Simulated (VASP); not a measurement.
# Mg in VASP: single point with PBE

Aim: the single point of Mg with PBE.

All numbers are computed with VASP 6.6.1; they aren't measurements. Logs are shortened: lines on timing, memory, paths and dates and some standing lists are left out, and cuts for length are marked.

### 1 The cell of the first run

The typed cell holds 1 atom: a = 3.199 Å, b = 3.199 Å, c = 3.199 Å, α = 119.97°, β = 90.06°, γ = 119.96°.

This isn't the form of Mg at room conditions, which is hcp.

### 2 Single point, PBE

Input file INCAR:

```
SYSTEM = Mg
PREC = Accurate
ENCUT = 520
EDIFF = 1E-7
ISMEAR = 0
SIGMA = 0.15
LREAL = .FALSE.
LASPH = .TRUE.
NELM = 60
ALGO = Fast
ISIF = 2
LWAVE = .FALSE.
LCHARG = .FALSE.
GGA = PE
NBANDS = 7
```

Input file KPOINTS:

```
Automatic mesh
0
G
  14 14 14
  0 0 0
```

Input file POSCAR:

```
Mg
1.0
   -1.6008619839      2.2526648414      1.6108201028
    1.6099412164     -2.2611298344      1.5897676680
    1.5904834335      2.2688247072     -1.5987970443
Mg
1
Direct
    0.0000000000      0.0000000000      0.0000000000
```

Potentials or basis: VASP PAW PBE potentials, release 64 (Mg).

The run is started by

```bash
$ cat potpaw_PBE.64/Mg/POTCAR > POTCAR
$ mpirun -np 1 vasp_std > vasp.out
```

OUTCAR:

```text
SYSTEM = Mg
   PREC = Accurate
   ENCUT = 520
   EDIFF = 1E-7
   ISMEAR = 0
   LREAL = .FALSE.
   LASPH = .TRUE.
   NELM = 60
   ISIF = 2
   GGA = PE

 ion  position               nearest neighbor table
   1  0.000  0.000  0.000-

  LATTYP: Found a base centered monoclinic cell.
 ALAT       =     5.5393178977
 B/A-ratio  =     0.5777989099
 C/A-ratio  =     0.5777690858
 COS(beta)  =    -0.5776862827

  Lattice vectors:

 A1 = (  -1.6099412164,   2.2611298344,  -1.5897676680)
 A2 = (  -1.6008619839,   2.2526648414,   1.6108201028)
 A3 = (   3.2004246499,   0.0076948728,  -0.0090293763)

Analysis of symmetry for initial positions (statically):
=====================================================================
 Subroutine PRICEL returns:
 Original cell was already a primitive cell.

 Routine SETGRP: Setting up the symmetry group for a
 base centered monoclinic supercell.

 Subroutine GETGRP returns: Found  4 space group operations
 (whereof  4 operations were pure point group operations)
 out of a pool of  4 trial point group operations.

The static configuration has the point symmetry C_2h.

Analysis of symmetry for dynamics (positions and initial velocities):
=====================================================================
 Subroutine PRICEL returns:
 Original cell was already a primitive cell.

 Routine SETGRP: Setting up the symmetry group for a
 base centered monoclinic supercell.

 Subroutine GETGRP returns: Found  4 space group operations
 (whereof  4 operations were pure point group operations)
 out of a pool of  4 trial point group operations.

The dynamic configuration has the point symmetry C_2h.

 Subroutine INISYM returns: Found  4 space group operations
 (whereof  4 operations are pure point group operations),
 and found     1 'primitive' translations

----------------------------------------------------------------------------------------

                                     Primitive cell

  volume of cell :      23.1578

  direct lattice vectors                    reciprocal lattice vectors
    -1.600861984  2.252664841  1.610820103     0.000353381  0.220334504  0.313024355
     1.609941216 -2.261129834  1.589767668     0.313337786 -0.000109219  0.311553465
     1.590483433  2.268824707 -1.598797044     0.311924216  0.221882832 -0.000298006

  length of vectors
     3.198749659  3.198746643  3.198961565     0.382794547  0.441866656  0.382790799

  position of ions in fractional coordinates (direct lattice)
     0.000000000  0.000000000  0.000000000

  ion indices of the primitive-cell ions
   primitive index   ion index
                 1           1

----------------------------------------------------------------------------------------

 KPOINTS: Automatic mesh

Automatic generation of k-mesh.
 Grid dimensions read from file:
 generate k-points for:   14   14   14

 Generating k-lattice:

  Cartesian coordinates                     Fractional coordinates (reciprocal lattice)
     0.000025241  0.015738179  0.022358882     0.071428571  0.000000000  0.000000000
     0.022381270 -0.000007801  0.022253819     0.000000000  0.071428571  0.000000000
     0.022280301  0.015848774 -0.000021286    -0.000000000  0.000000000  0.071428571

  Length of vectors
     0.027342468  0.031561904  0.027342200

  Shift w.r.t. Gamma in fractional coordinates (k-lattice)
     0.000000000  0.000000000  0.000000000

 Subroutine IBZKPT returns following result:
 ===========================================

 Found    744 irreducible k-points:

 Following reciprocal coordinates:
            Coordinates               Weight
  0.000000  0.000000  0.000000      1.000000
  0.071429  0.000000 -0.000000      4.000000
  0.142857  0.000000  0.000000      4.000000
  0.214286  0.000000  0.000000      4.000000
  0.285714  0.000000 -0.000000      4.000000
  0.357143  0.000000 -0.000000      4.000000
[... 16 lines left out ...]
 -0.000000  0.142857  0.000000      4.000000
  0.071429  0.142857 -0.000000      4.000000
 [... further k-points ...]
   k-points           NKPTS =    744   k-points in BZ     NKDIM =    744   number of bands    NBANDS=      7
   number of dos      NEDOS =    301   number of ions     NIONS =      1
   total plane-waves  NPLWV =  13824
   dimension x,y,z NGX =    24 NGY =   24 NGZ =   24
   dimension x,y,z NGXF=    48 NGYF=   48 NGZF=   48
   ions per type =               1
   NGX,Y,Z   is equivalent  to a cutoff of  12.47, 12.47, 12.47 a.u.
   NGXF,Y,Z  is equivalent  to a cutoff of  24.95, 24.95, 24.94 a.u.
 SYSTEM =  Mg
   PREC   = accura    normal or accurate (medium, high low for compatibility)
   ISTART =      0    job   : 0-new  1-cont  2-samecut
   ICHARG =      2    charge: 1-file 2-atom 10-const
   ISPIN  =      1    spin polarized calculation?
   LNONCOLLINEAR =      F non collinear calculations
   LSORBIT =      F    spin-orbit coupling
   LASPH  =      T    aspherical Exc in radial PAW
   ENCUT  =  520.0 eV  38.22 Ry    6.18 a.u.   5.95  5.95  5.95*2*pi/ulx,y,z
   NELM   =     60;   NELMIN=  2; NELMDL= -5     # of ELM steps
   EDIFF  = 0.1E-06   stopping-criterion for ELM
   LREAL  =      F    real-space projection
   EDIFFG = 0.1E-05   stopping-criterion for IOM
   NSW    =      0    number of steps for IOM
   IBRION =     -1    ionic relax: 0-MD 1-quasi-New 2-CG
   NFREE  =      0    steps in history (QN), initial steepest desc. (CG)
   ISIF   =      2    stress and relaxation
   ISYM   =      2    0-nonsym 1-usesym 2-fastsym
   POTIM  = 0.5000    time-step for ionic-motion
   TEBEG  =    0.0;   TEEND  =   0.0 temperature during run
   PSTRESS=    0.0 pullay stress
   NELECT =       2.0000    total number of electrons
   NUPDOWN=      -1.0000    fix difference up-down
   EMIN   =  10.00;   EMAX   =-10.00  energy-range for DOS
   EFERMI =   0.00;   METHOD = LEGACY
   ISMEAR =     0;   SIGMA  =   0.15  broadening in eV -4-tet -1-fermi 0-gaus
   EFERMI_NEDOS =   21; number of points for ismear=-14 and -15
   IALGO  =     68    algorithm
   IMIX   =      4    mixing-type and parameters
     AMIX     =   0.40;   BMIX     =  1.00
     AMIX_MAG =   1.60;   BMIX_MAG =  1.00
  volume/ion in A,a.u.               =      23.16       156.28
  Fermi-wavevector in a.u.,A,eV,Ry     =   0.723634  1.367470  7.124636  0.523646
  Thomas-Fermi vector in A             =   1.813900
   LORBIT       =      0    0 simple, 1 ext, 2 COOP (PROOUT), +10 PAW based schemes
   GGA     = PE    functional components
   LHFCALC =     F    Hartree Fock is set to
   AEXX    =    0.0000 exact exchange contribution
   IVDW    =     0    specifies the selected vdW correction
   LEPSILON=     F    determine dielectric tensor
   LRPA    =     F    only Hartree local field effects (RPA)
 non-spin polarized calculation
 RMM-DIIS sequential band-by-band and
 Gauss-broadening in eV      SIGMA  =   0.15
  energy-cutoff  :      520.00
  volume of cell :       23.16
 maximum number of plane-waves:       636
   NGX = 11   NGY = 11   NGZ = 11

 number of electron       1.9999999 magnetization

 Free energy of the ion-electron system (eV)
  ---------------------------------------------------
  ext. energy  EPLUGINS =         0.00000000
  ---------------------------------------------------
  free energy    TOTEN  =        -1.49975667 eV

  energy without entropy =       -1.49642654  energy(sigma->0) =       -1.49809160

 E-fermi :   2.5662     XC(G=0):  -8.4643

 val. band max:        2.5325603290   @ k =   0.3571   0.5000  -0.0000
 cond. band min:       2.6265938586   @ k =   0.0000   0.4286   0.1429
 fundamental gap:      0.0940335296
 Fermi energy:         2.5662369223

 k-point     1 :       0.0000    0.0000    0.0000
  band No.  band energies     occupation
      1      -4.3065      2.00000
      2      14.8792      0.00000
      3      14.8803      0.00000
      4      14.8876      0.00000
      5      16.7660      0.00000
      6      16.7682      0.00000
      7      16.7704      0.00000

 k-point     2 :       0.0714    0.0000   -0.0000
  band No.  band energies     occupation
      1      -4.1937      2.00000
      2      13.2006      0.00000
      3      14.6177      0.00000
      4      14.6232      0.00000
      5      16.7880      0.00000
      6      17.2190      0.00000
      7      17.2233      0.00000

 k-point     3 :       0.1429    0.0000    0.0000
  band No.  band energies     occupation
      1      -3.8561      2.00000
      2      10.8590      0.00000
      3      14.1778      0.00000
      4      14.1853      0.00000
      5      16.4691      0.00000
      6      18.2175      0.00000
      7      18.2225      0.00000

 k-point     4 :       0.2143    0.0000    0.0000
  band No.  band energies     occupation
      1      -3.2960      2.00000
      2       8.5841      0.00000
      3      13.8253      0.00000
      4      13.8350      0.00000
      5      16.1489      0.00000
      6      17.4935      0.00000
      7      17.5229      0.00000

 k-point     5 :       0.2857    0.0000   -0.0000
  band No.  band energies     occupation
      1      -2.5174      2.00000
      2       6.4510      0.00000
      3      13.6225      0.00000
      4      13.6346      0.00000
      5      15.9441      0.00000
      6      16.4146      0.00000
      7      16.4417      0.00000
[... 161 lines left out ...]
 k-point    22 :      -0.0714    0.0714    0.0000
  band No.  band energies     occupation
      1      -4.1937      2.00000
      2      13.2031      0.00000
      3      14.6164      0.00000
      4      14.6220      0.00000
      5      16.7875      0.00000
      6      17.2185      0.00000
      7      17.2215      0.00000

 k-point    23 :      -0.0000    0.1429    0.0000
  band No.  band energies     occupation
      1      -3.7068      2.00000
      2      12.2964      0.00000
      3      12.6010      0.00000
      4      12.6064      0.00000
      5      15.0342      0.00000
      6      16.1711      0.00000
      7      20.0197      0.00000

 k-point    24 :       0.0714    0.1429   -0.0000
  band No.  band energies     occupation
      1      -3.2966      2.00000
      2      10.3243      0.00000
      3      12.0793      0.00000
      4      12.7642      0.00000
      5      14.2800      0.00000
      6      15.6650      0.00000
      7      20.1742      0.00000

 [... further k-points ...]

------------------------ aborting loop because EDIFF is reached ----------------------------------------

  FORCE on cell =-STRESS in cart. coord.  units (eV):
  Direction    XX          YY          ZZ          XY          YZ          ZX
  --------------------------------------------------------------------------------------
  -------------------------------------------------------------------------------------
  Total       -0.0169944     -0.0123458     -0.0175949     -0.0006237      0.0000156     -0.0000035
  in kB       -1.1757632     -0.8541427     -1.2173071     -0.0431482      0.0010759     -0.0002430
  external PRESSURE =      -1.0824043 kB  Pullay stress =       0.0000000 kB

 VOLUME and BASIS-vectors are now :
 -----------------------------------------------------------------------------
  energy-cutoff  :      520.00
  volume of cell :       23.16
      direct lattice vectors                 reciprocal lattice vectors
    -1.600861984  2.252664841  1.610820103     0.000353381  0.220334504  0.313024355
     1.609941216 -2.261129834  1.589767668     0.313337786 -0.000109219  0.311553465
     1.590483433  2.268824707 -1.598797044     0.311924216  0.221882832 -0.000298006

 POSITION                                       TOTAL-FORCE (eV/Angst)
 -----------------------------------------------------------------------------------
      0.00000      0.00000      0.00000         0.000000     -0.000000     -0.000000
 -----------------------------------------------------------------------------------
    total drift:                                0.000000      0.000000      0.000000

  FREE ENERGIE OF THE ION-ELECTRON SYSTEM (eV)
  ---------------------------------------------------
  free  energy   TOTEN  =        -1.4997566656 eV

  energy  without entropy=       -1.4964265392  energy(sigma->0) =       -1.49809160
```

Run time: 74 s. Hardware: 1 thread of AMD EPYC 7R43 (Zen 3), shared host; peak memory 0.2 GiB.

Results:

| Property | Result |
| --- | --- |
| Free energy | -1.4998 eV |
| Pressure | -0.1 GPa |
| Band gap on the k mesh | zero (bands 1 and 2 overlap by 2.30 eV) |

The gap in the log of VASP goes by the Fermi energy; the results here count the filled bands.